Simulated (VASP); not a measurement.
# Ba (P6/mmm) in VASP: notebook, part 2 of 3

VASP 6.6.1. Earlier steps stand in the parts before.

## (3) Single point, PBEsol

File INCAR:

```
PREC = Accurate
ENCUT = 520
EDIFF = 1E-6
ISMEAR = 0
SIGMA = 0.15
LREAL = F
LASPH = T
NELM = 60
ALGO = Fast
ISIF = 2
LWAVE = F
LCHARG = T
GGA = PS
LELF = T
LVHAR = T
NBANDS = 17
```

File KPOINTS:

```
Automatic mesh
0
Gamma
  9 9 14
```

File POSCAR:

```
Ba
1.0
    7.0919155192      0.0000000000      0.0000000000
   -3.5459577597      6.1417790011      0.0000000000
    0.0000000000      0.0000000000      3.8044354002
Ba
2
Direct
    0.3333333333      0.6666666667      0.5000000000
    0.6666666667      0.3333333333      0.5000000000
```

Potentials or basis: VASP PAW PBE potentials, release 64 (Ba_sv).

On the command line:

```
cat potpaw_PBE.64/Ba_sv/POTCAR > POTCAR
mpirun -np 1 vasp_std > vasp.out
```

OUTCAR:

```text
PREC = Accurate
   ENCUT = 520
   EDIFF = 1E-6
   ISMEAR = 0
   LREAL = F
   LASPH = T
   NELM = 60
   ISIF = 2
   GGA = PS

 ion  position               nearest neighbor table
   1  0.333  0.667  0.500-   2 4.09   2 4.09   2 4.09
   2  0.667  0.333  0.500-   1 4.09   1 4.09   1 4.09

  LATTYP: Found a hexagonal cell.
 ALAT       =     7.0919155192
 C/A-ratio  =     0.5364468020

  Lattice vectors:

[... 666 lines left out ...]

 [... further k-points ...]

------------------------ aborting loop because EDIFF is reached ----------------------------------------

  FORCE on cell =-STRESS in cart. coord.  units (eV):
  Direction    XX          YY          ZZ          XY          YZ          ZX
  --------------------------------------------------------------------------------------
  -------------------------------------------------------------------------------------
  Total       -0.3001271     -0.3001271      0.2673003      0.0000000      0.0000000      0.0000000
  in kB       -2.9018029     -2.9018029      2.5844137      0.0000000      0.0000000      0.0000000
  external PRESSURE =      -1.0730640 kB  Pullay stress =       0.0000000 kB

 VOLUME and BASIS-vectors are now :
 -----------------------------------------------------------------------------
  energy-cutoff  :      520.00
  volume of cell :      165.71
      direct lattice vectors                 reciprocal lattice vectors
     7.091915519  0.000000000  0.000000000     0.141005628  0.081409637  0.000000000
    -3.545957760  6.141779001  0.000000000     0.000000000  0.162819274  0.000000000
     0.000000000  0.000000000  3.804435400     0.000000000  0.000000000  0.262851092

 POSITION                                       TOTAL-FORCE (eV/Angst)
 -----------------------------------------------------------------------------------
     -0.00000      4.09452      1.90222        -0.000000     -0.000000      0.000000
      3.54596      2.04726      1.90222         0.000000      0.000000      0.000000
 -----------------------------------------------------------------------------------
    total drift:                               -0.000000      0.000000     -0.000000

  FREE ENERGIE OF THE ION-ELECTRON SYSTEM (eV)
  ---------------------------------------------------
  free  energy   TOTEN  =        -2.7586887488 eV

  energy  without entropy=       -2.6911440802  energy(sigma->0) =       -2.72491641
```

stdout:

```text
POSCAR found type information on POSCAR Ba
 POSCAR found :  1 types and       2 ions
 scaLAPACK will be used
 -----------------------------------------------------------------------------
|                                                                             |
|                                                                             |
|     You enforced a specific xc type in the INCAR file but a different       |
|     I HOPE YOU KNOW WHAT YOU ARE DOING!                                     |
|                                                                             |
 -----------------------------------------------------------------------------

 LDA part: xc-table for (Slater+PW92), standard interpolation
 POSCAR, INCAR and KPOINTS ok, starting setup
 FFT: planning ... GRIDC
 FFT: planning ... GRID_SOFT
 FFT: planning ... GRID
 WAVECAR not read
 entering main loop
WARNING in EDDRMM: call to ZHEGV failed, returncode =   8  4      9
WARNING in EDDRMM: call to ZHEGV failed, returncode =   8  4     11
```

Run time: 6.9 min. Hardware: 1 thread of Oxide Virtual Turin-like, shared host; peak memory 0.38 GiB.

Results:

* Free energy: -2.7587 eV
* Pressure: -0.1 GPa
* Band gap on the k mesh: zero (bands 10 and 11 overlap by 0.93 eV)

Caveat: the PAW data sets were made with another functional, which shifts forces and pressure a little; spin-orbit coupling is left out, which moves the levels of the heavy elements.

## (4) Single point, PBEsol

File INCAR:

```
SYSTEM = Ba
  PREC = Accurate
  ENCUT = 520
  EDIFF = 1E-6
  ISMEAR = 0
  SIGMA = 0.15
  LREAL = .FALSE.
  LASPH = .TRUE.
  NELM = 80
  ALGO = Fast
  ISIF = 2
  LWAVE = .FALSE.
  LCHARG = .FALSE.
  GGA = PS
  NBANDS = 17
```

File KPOINTS:

```
regular mesh
0
G
  9 9 14
  0 0 0
```

File POSCAR:

```
Ba
1.0
    6.8832075465      0.0000000000      0.0000000000
   -3.4416037733      5.9610325948      0.0000000000
    0.0000000000      0.0000000000      4.0386441765
Ba
2
Direct
    0.3333333333      0.6666666667      0.5000000000
    0.6666666667      0.3333333333      0.5000000000
```

Potentials or basis: VASP PAW PBE potentials, release 64 (Ba_sv).

On the command line:

```
cat potpaw_PBE.64/Ba_sv/POTCAR > POTCAR
mpirun -np 1 vasp_std > vasp.out
```

OUTCAR:

```text
SYSTEM = Ba
   PREC = Accurate
   ENCUT = 520
   EDIFF = 1E-6
   ISMEAR = 0
   LREAL = .FALSE.
   LASPH = .TRUE.
   NELM = 80
   ISIF = 2
   GGA = PS

 ion  position               nearest neighbor table
   1  0.333  0.667  0.500-   2 3.97   2 3.97   2 3.97
   2  0.667  0.333  0.500-   1 3.97   1 3.97   1 3.97

  LATTYP: Found a hexagonal cell.
 ALAT       =     6.8832075465
 C/A-ratio  =     0.5867386897

  Lattice vectors:

 A1 = (   6.8832075465,   0.0000000000,   0.0000000000)
 A2 = (  -3.4416037733,   5.9610325948,   0.0000000000)
 A3 = (   0.0000000000,   0.0000000000,   4.0386441765)

Analysis of symmetry for initial positions (statically):
=====================================================================
 Subroutine PRICEL returns:
 Original cell was already a primitive cell.

 Routine SETGRP: Setting up the symmetry group for a
 hexagonal supercell.

 Subroutine GETGRP returns: Found 24 space group operations
 (whereof 24 operations were pure point group operations)
 out of a pool of 24 trial point group operations.

The static configuration has the point symmetry D_6h.

Analysis of symmetry for dynamics (positions and initial velocities):
=====================================================================
 Subroutine PRICEL returns:
 Original cell was already a primitive cell.

 Routine SETGRP: Setting up the symmetry group for a
 hexagonal supercell.

 Subroutine GETGRP returns: Found 24 space group operations
 (whereof 24 operations were pure point group operations)
 out of a pool of 24 trial point group operations.

The dynamic configuration has the point symmetry D_6h.

 Subroutine INISYM returns: Found 24 space group operations
 (whereof 24 operations are pure point group operations),
 and found     1 'primitive' translations

----------------------------------------------------------------------------------------

                                     Primitive cell

  volume of cell :     165.7097

  direct lattice vectors                    reciprocal lattice vectors
     6.883207547  0.000000000  0.000000000     0.145281105  0.083878085  0.000000000
    -3.441603773  5.961032595  0.000000000     0.000000000  0.167756170  0.000000000
     0.000000000  0.000000000  4.038644177     0.000000000  0.000000000  0.247607850

  length of vectors
     6.883207547  6.883207547  4.038644177     0.167756170  0.167756170  0.247607850

  position of ions in fractional coordinates (direct lattice)
     0.333333333  0.666666667  0.500000000
     0.666666667  0.333333333  0.500000000

  ion indices of the primitive-cell ions
   primitive index   ion index
                 1           1
                 2           2

----------------------------------------------------------------------------------------

 KPOINTS: regular mesh

Automatic generation of k-mesh.
 Grid dimensions read from file:
 generate k-points for:    9    9   14

 Generating k-lattice:

  Cartesian coordinates                     Fractional coordinates (reciprocal lattice)
     0.016142345  0.009319787  0.000000000     0.111111111  0.000000000  0.000000000
     0.000000000  0.018639574  0.000000000     0.000000000  0.111111111  0.000000000
     0.000000000  0.000000000  0.017686275     0.000000000  0.000000000  0.071428571

  Length of vectors
     0.018639574  0.018639574  0.017686275

  Shift w.r.t. Gamma in fractional coordinates (k-lattice)
     0.000000000  0.000000000  0.000000000

 Subroutine IBZKPT returns following result:
 ===========================================

 Found     96 irreducible k-points:

 Following reciprocal coordinates:
            Coordinates               Weight
  0.000000  0.000000  0.000000      1.000000
  0.111111 -0.000000  0.000000      6.000000
  0.222222 -0.000000  0.000000      6.000000
  0.333333  0.000000  0.000000      6.000000
  0.444444 -0.000000  0.000000      6.000000
  0.111111  0.111111  0.000000      6.000000
[... 16 lines left out ...]
  0.333333  0.222222  0.071429     24.000000
  0.333333  0.333333  0.071429      4.000000
 [... further k-points ...]
   k-points           NKPTS =     96   k-points in BZ     NKDIM =     96   number of bands    NBANDS=     17
   number of dos      NEDOS =    301   number of ions     NIONS =      2
   total plane-waves  NPLWV =  87480
   dimension x,y,z NGX =    54 NGY =   54 NGZ =   30
   dimension x,y,z NGXF=   108 NGYF=  108 NGZF=   60
   ions per type =               2
   NGX,Y,Z   is equivalent  to a cutoff of  13.04, 13.04, 12.35 a.u.
   NGXF,Y,Z  is equivalent  to a cutoff of  26.08, 26.08, 24.70 a.u.
 SYSTEM =  Ba
   PREC   = accura    normal or accurate (medium, high low for compatibility)
   ISTART =      0    job   : 0-new  1-cont  2-samecut
   ICHARG =      2    charge: 1-file 2-atom 10-const
   ISPIN  =      1    spin polarized calculation?
   LNONCOLLINEAR =      F non collinear calculations
   LSORBIT =      F    spin-orbit coupling
   LASPH  =      T    aspherical Exc in radial PAW
   ENCUT  =  520.0 eV  38.22 Ry    6.18 a.u.  12.80 12.80  7.51*2*pi/ulx,y,z
   NELM   =     80;   NELMIN=  2; NELMDL= -5     # of ELM steps
   EDIFF  = 0.1E-05   stopping-criterion for ELM
   LREAL  =      F    real-space projection
   EDIFFG = 0.1E-04   stopping-criterion for IOM
   NSW    =      0    number of steps for IOM
   IBRION =     -1    ionic relax: 0-MD 1-quasi-New 2-CG
   NFREE  =      0    steps in history (QN), initial steepest desc. (CG)
   ISIF   =      2    stress and relaxation
   ISYM   =      2    0-nonsym 1-usesym 2-fastsym
   POTIM  = 0.5000    time-step for ionic-motion
   TEBEG  =    0.0;   TEEND  =   0.0 temperature during run
   PSTRESS=    0.0 pullay stress
   NELECT =      20.0000    total number of electrons
   NUPDOWN=      -1.0000    fix difference up-down
   EMIN   =  10.00;   EMAX   =-10.00  energy-range for DOS
   EFERMI =   0.00;   METHOD = LEGACY
   ISMEAR =     0;   SIGMA  =   0.15  broadening in eV -4-tet -1-fermi 0-gaus
   EFERMI_NEDOS =   21; number of points for ismear=-14 and -15
   IALGO  =     68    algorithm
   IMIX   =      4    mixing-type and parameters
     AMIX     =   0.40;   BMIX     =  1.00
     AMIX_MAG =   1.60;   BMIX_MAG =  1.00
  volume/ion in A,a.u.               =      82.85       559.13
  Fermi-wavevector in a.u.,A,eV,Ry     =   0.809038  1.528860  8.905588  0.654542
  Thomas-Fermi vector in A             =   1.917955
   LORBIT       =      0    0 simple, 1 ext, 2 COOP (PROOUT), +10 PAW based schemes
   GGA     = PS    functional components
   LHFCALC =     F    Hartree Fock is set to
   AEXX    =    0.0000 exact exchange contribution
   IVDW    =     0    specifies the selected vdW correction
   LEPSILON=     F    determine dielectric tensor
   LRPA    =     F    only Hartree local field effects (RPA)
 non-spin polarized calculation
 RMM-DIIS sequential band-by-band and
 Gauss-broadening in eV      SIGMA  =   0.15
  energy-cutoff  :      520.00
  volume of cell :      165.71
 maximum number of plane-waves:      4485
 NGX is ok and might be reduce to    54

 number of electron      19.9999998 magnetization

 Free energy of the ion-electron system (eV)
  ---------------------------------------------------
  ext. energy  EPLUGINS =         0.00000000
  ---------------------------------------------------
  free energy    TOTEN  =        -2.73465429 eV

  energy without entropy =       -2.66471379  energy(sigma->0) =       -2.69968404

 E-fermi :   0.4699     XC(G=0):  -6.5051

 val. band max:        0.4632073292   @ k =   0.3333   0.0000   0.1429
 cond. band min:       0.4699076724   @ k =   0.2222  -0.0000   0.3571
 fundamental gap:      0.0067003432
 Fermi energy:         0.4698718856

 k-point     1 :       0.0000    0.0000    0.0000
  band No.  band energies     occupation
      1     -28.8331      2.00000
      2     -28.7501      2.00000
      3     -14.2273      2.00000
      4     -14.2273      2.00000
      5     -13.7812      2.00000
      6     -13.7812      2.00000
[... 9 lines left out ...]
     16       3.3502      0.00000
     17       3.3505      0.00000
[... 441 lines left out ...]
 k-point    24 :       0.3333    0.3333    0.0714
  band No.  band energies     occupation
      1     -28.7897      2.00000
      2     -28.7897      2.00000
      3     -14.2787      2.00000
      4     -14.0054      2.00000
      5     -14.0054      2.00000
      6     -13.7166      2.00000
[... 9 lines left out ...]
     16       2.3418      0.00000
     17       3.1320      0.00000

 [... further k-points ...]

------------------------ aborting loop because EDIFF is reached ----------------------------------------

  FORCE on cell =-STRESS in cart. coord.  units (eV):
  Direction    XX          YY          ZZ          XY          YZ          ZX
  --------------------------------------------------------------------------------------
  -------------------------------------------------------------------------------------
  Total        0.2076352      0.2076352     -1.1037546     -0.0000000      0.0000000      0.0000000
  in kB        2.0075375      2.0075375    -10.6717379     -0.0000000      0.0000000      0.0000000
  external PRESSURE =      -2.2188876 kB  Pullay stress =       0.0000000 kB

 VOLUME and BASIS-vectors are now :
 -----------------------------------------------------------------------------
  energy-cutoff  :      520.00
  volume of cell :      165.71
      direct lattice vectors                 reciprocal lattice vectors
     6.883207547  0.000000000  0.000000000     0.145281105  0.083878085  0.000000000
    -3.441603773  5.961032595  0.000000000     0.000000000  0.167756170  0.000000000
     0.000000000  0.000000000  4.038644177     0.000000000  0.000000000  0.247607850

 POSITION                                       TOTAL-FORCE (eV/Angst)
 -----------------------------------------------------------------------------------
     -0.00000      3.97402      2.01932         0.000000     -0.000000     -0.000000
      3.44160      1.98701      2.01932        -0.000000      0.000000      0.000000
 -----------------------------------------------------------------------------------
    total drift:                               -0.000000      0.000000     -0.000000

  FREE ENERGIE OF THE ION-ELECTRON SYSTEM (eV)
  ---------------------------------------------------
  free  energy   TOTEN  =        -2.7346542899 eV

  energy  without entropy=       -2.6647137950  energy(sigma->0) =       -2.69968404
```

stdout:

```text
POSCAR found type information on POSCAR Ba
 POSCAR found :  1 types and       2 ions
 scaLAPACK will be used
 -----------------------------------------------------------------------------
|                                                                             |
|                                                                             |
|     You enforced a specific xc type in the INCAR file but a different       |
|     I HOPE YOU KNOW WHAT YOU ARE DOING!                                     |
|                                                                             |
 -----------------------------------------------------------------------------

 LDA part: xc-table for (Slater+PW92), standard interpolation
 POSCAR, INCAR and KPOINTS ok, starting setup
 FFT: planning ... GRIDC
 FFT: planning ... GRID_SOFT
 FFT: planning ... GRID
 WAVECAR not read
 entering main loop
WARNING in EDDRMM: call to ZHEGV failed, returncode =   6  3     10
```

It took 6.4 min on 1 thread of Oxide Virtual Turin-like, shared host; peak memory 0.39 GiB.

Results:

```yaml
Free_energy: -2.7347 eV
Pressure: -0.2 GPa
Band_gap_on_the_k_mesh: zero (bands 10 and 11 overlap by 1.07 eV)
```

Stress tensor (GPa, compression positive):
```
 0.20  0.00  0.00
 0.00  0.20  0.00
 0.00  0.00 -1.07
```

Caveat: the PAW data sets were made with another functional, which shifts forces and pressure a little; spin-orbit coupling is left out, which moves the levels of the heavy elements.

[end of part 2 of 3]
